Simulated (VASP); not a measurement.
# P in VASP: further runs, part 2 of 2

VASP 6.6.1. Earlier steps stand in the parts before.

### Step 3. Single point, PBEsol (atom 1 (P) moved -0.240 Å along Cartesian [1 1 0])

Input file INCAR:

```
  ALGO = Normal
  EDIFF = 1E-7
  ENCUT = 520
  GGA = PS
  ISIF = 2
  ISMEAR = 0
  LASPH = True
  LCHARG = False
  LREAL = False
  LWAVE = False
  NBANDS = 18
  NELM = 60
  PREC = Accurate
  SIGMA = 0.05
```

Input file KPOINTS:

```
k-points
0
Gamma
  8 1 6
```

Input file POSCAR:

```
P
1.0
    3.2843671017      0.0000000000      0.0000000000
    0.0000000000     34.8747470704      0.0000000000
    0.0000000000      0.0000000000      4.4369100789
P
4
Direct
   -0.0516707244      0.9648214771      0.5826201292
    0.0000000000      0.0303123764      0.4173798708
    0.5000000000      0.0303123764      0.0826201292
    0.5000000000      0.9696876236      0.9173798708
```

Potentials or basis: VASP PAW PBE potentials, release 64 (P).

Command:

```sh
$ cat potpaw_PBE.64/P/POTCAR > POTCAR
$ mpirun -np 1 vasp_std > vasp.out
```

OUTCAR:

```text
EDIFF = 1E-7
   ENCUT = 520
   GGA = PS
   ISIF = 2
   ISMEAR = 0
   LASPH = True
   LREAL = False
   NELM = 60
   PREC = Accurate

 ion  position               nearest neighbor table
   1  0.948  0.965  0.583-   4 2.10   4 2.35   2 2.40
   2  0.000  0.030  0.417-   3 2.21   3 2.21   1 2.40
   3  0.500  0.030  0.083-   2 2.21   2 2.21   4 2.24
   4  0.500  0.970  0.917-   1 2.10   3 2.24   1 2.35

  LATTYP: Found a simple orthorhombic cell.
 ALAT       =     3.2843671017
 B/A-ratio  =     1.3509178303
 C/A-ratio  =    10.6184071361

  Lattice vectors:

 A1 = (  -3.2843671017,   0.0000000000,   0.0000000000)
 A2 = (   0.0000000000,   0.0000000000,   4.4369100789)
 A3 = (   0.0000000000,  34.8747470704,   0.0000000000)

Analysis of symmetry for initial positions (statically):
=====================================================================
 Subroutine PRICEL returns:
 Original cell was already a primitive cell.

 Routine SETGRP: Setting up the symmetry group for a
 simple orthorhombic supercell.

 Subroutine GETGRP returns: Found  1 space group operations
 (whereof  1 operations were pure point group operations)
 out of a pool of  8 trial point group operations.

The static configuration has the point symmetry C_1 .

Analysis of symmetry for dynamics (positions and initial velocities):
=====================================================================
 Subroutine PRICEL returns:
 Original cell was already a primitive cell.

 Routine SETGRP: Setting up the symmetry group for a
 simple orthorhombic supercell.

 Subroutine GETGRP returns: Found  1 space group operations
 (whereof  1 operations were pure point group operations)
 out of a pool of  8 trial point group operations.

The dynamic configuration has the point symmetry C_1 .

[... 113 lines left out ...]
   NELECT =      20.0000    total number of electrons
   NUPDOWN=      -1.0000    fix difference up-down
   EMIN   =  10.00;   EMAX   =-10.00  energy-range for DOS
   EFERMI =   0.00;   METHOD = LEGACY
   ISMEAR =     0;   SIGMA  =   0.05  broadening in eV -4-tet -1-fermi 0-gaus
   EFERMI_NEDOS =   21; number of points for ismear=-14 and -15
   IALGO  =     38    algorithm
   IMIX   =      4    mixing-type and parameters
     AMIX     =   0.40;   BMIX     =  1.00
     AMIX_MAG =   1.60;   BMIX_MAG =  1.00
  volume/ion in A,a.u.               =     127.05       857.39
  Fermi-wavevector in a.u.,A,eV,Ry     =   0.556848  1.052291  4.218898  0.310080
  Thomas-Fermi vector in A             =   1.591191
   LORBIT       =      0    0 simple, 1 ext, 2 COOP (PROOUT), +10 PAW based schemes
   GGA     = PS    functional components
   LHFCALC =     F    Hartree Fock is set to
   AEXX    =    0.0000 exact exchange contribution
   IVDW    =     0    specifies the selected vdW correction
   LEPSILON=     F    determine dielectric tensor
   LRPA    =     F    only Hartree local field effects (RPA)
 non-spin polarized calculation
 Gauss-broadening in eV      SIGMA  =   0.05
  energy-cutoff  :      520.00
  volume of cell :      508.21
 maximum number of plane-waves:     13734
   NGX = 13   NGY =129   NGZ = 17

 number of electron      20.0000000 magnetization

 Free energy of the ion-electron system (eV)
  ---------------------------------------------------
  ext. energy  EPLUGINS =         0.00000000
  ---------------------------------------------------
  free energy    TOTEN  =       -22.56869508 eV

  energy without entropy =      -22.56869508  energy(sigma->0) =      -22.56869508

 E-fermi :  -3.0700     XC(G=0):  -1.8165

 val. band max:       -3.2550406441   @ k =   0.0000   0.0000   0.0000
 cond. band min:      -2.8850940667   @ k =   0.0000   0.0000   0.0000
 fundamental gap:      0.3699465774
 Fermi energy:        -3.0699858887

 k-point     1 :       0.0000    0.0000    0.0000
  band No.  band energies     occupation
      1     -18.2653      2.00000
      2     -15.9386      2.00000
      3     -11.9419      2.00000
      4      -9.0118      2.00000
      5      -8.0068      2.00000
      6      -7.8030      2.00000
[... 481 lines left out ...]
      5      -8.8011      2.00000
      6      -8.5905      2.00000
[... 10 lines left out ...]
     17       2.9241      0.00000
     18       3.2466      0.00000

 [... further k-points ...]
[... 5 lines left out ...]
  --------------------------------------------------------------------------------------
  -------------------------------------------------------------------------------------
  Total        0.0363339     -2.1871118     -0.0415095     -0.9457654     -0.1843713     -2.0570453
  in kB        0.1145457     -6.8950621     -0.1308622     -2.9816086     -0.5812466     -6.4850159
  external PRESSURE =      -2.3037929 kB  Pullay stress =       0.0000000 kB

 VOLUME and BASIS-vectors are now :
 -----------------------------------------------------------------------------
  energy-cutoff  :      520.00
  volume of cell :      508.21
      direct lattice vectors                 reciprocal lattice vectors
     3.284367102  0.000000000  0.000000000     0.304472664  0.000000000  0.000000000
     0.000000000 34.874747070  0.000000000     0.000000000  0.028674043  0.000000000
     0.000000000  0.000000000  4.436910079     0.000000000  0.000000000  0.225382075

 POSITION                                       TOTAL-FORCE (eV/Angst)
 -----------------------------------------------------------------------------------
      3.11466     33.64790      2.58503         1.826200      1.122813     -0.353719
      0.00000      1.05714      1.85188        -0.174482     -1.091361     -0.053093
      1.64218      1.05714      0.36658        -0.126283      0.153605     -0.062463
      1.64218     33.81761      4.07033        -1.525434     -0.185057      0.469275
 -----------------------------------------------------------------------------------
    total drift:                               -0.000010     -0.000046     -0.000036

  FREE ENERGIE OF THE ION-ELECTRON SYSTEM (eV)
  ---------------------------------------------------
  free  energy   TOTEN  =       -22.5686950823 eV

  energy  without entropy=      -22.5686950810  energy(sigma->0) =      -22.56869508
```

OSZICAR:

```text
N       E                     dE             d eps       ncg     rms          rms(c)
DAV:   1     0.136910946210E+03    0.13691E+03   -0.55799E+03   936   0.727E+02
DAV:   2    -0.510327665850E+01   -0.14201E+03   -0.13285E+03  1582   0.130E+02
DAV:   3    -0.224464761526E+02   -0.17343E+02   -0.17268E+02  1266   0.558E+01
[... 18 lines left out ...]
DAV:  22    -0.225686937810E+02   -0.19510E-05   -0.40485E-08  1064   0.487E-04    0.458E-04
DAV:  23    -0.225686946660E+02   -0.88498E-06   -0.12664E-08  1006   0.311E-04    0.214E-04
DAV:  24    -0.225686948935E+02   -0.22751E-06   -0.16974E-09  1036   0.133E-04    0.976E-05
DAV:  25    -0.225686950337E+02   -0.14023E-06   -0.68506E-10   892   0.957E-05    0.242E-05
DAV:  26    -0.225686950823E+02   -0.48598E-07    0.20680E-11   900   0.535E-05
   1 F= -.22568695E+02 E0= -.22568695E+02  d E =-.133908E-08
```

stdout:

```text
POSCAR found type information on POSCAR P
 POSCAR found :  1 types and       4 ions
 scaLAPACK will be used
 -----------------------------------------------------------------------------
|                                                                             |
|                                                                             |
|     You enforced a specific xc type in the INCAR file but a different       |
|     I HOPE YOU KNOW WHAT YOU ARE DOING!                                     |
|                                                                             |
 -----------------------------------------------------------------------------

 LDA part: xc-table for (Slater+PW92), standard interpolation
 POSCAR, INCAR and KPOINTS ok, starting setup
 FFT: planning ... GRIDC
 FFT: planning ... GRID_SOFT
 FFT: planning ... GRID
 WAVECAR not read
 entering main loop
```

Wall time 4.7 min (1 thread of AMD EPYC 9R45 (Zen 5), shared host); peak memory 0.55 GiB.

Results:

```yaml
Free_energy: -22.5687 eV
Largest_force: 2.173 eV/Å
Band_gap_on_the_k_mesh: 0.37 eV
```

Forces in eV/Å, atoms in the order of the input:
```
P    1.826  1.123 -0.354
P   -0.174 -1.091 -0.053
P   -0.126  0.154 -0.062
P   -1.525 -0.185  0.469
```

Caveat: the cell differs from its parent crystal (atom 1 (P) moved -0.240 Å along Cartesian [1 1 0]); there is no dipole correction, which matters where the two faces differ; the PAW data sets were made with another functional, which shifts forces and pressure a little.
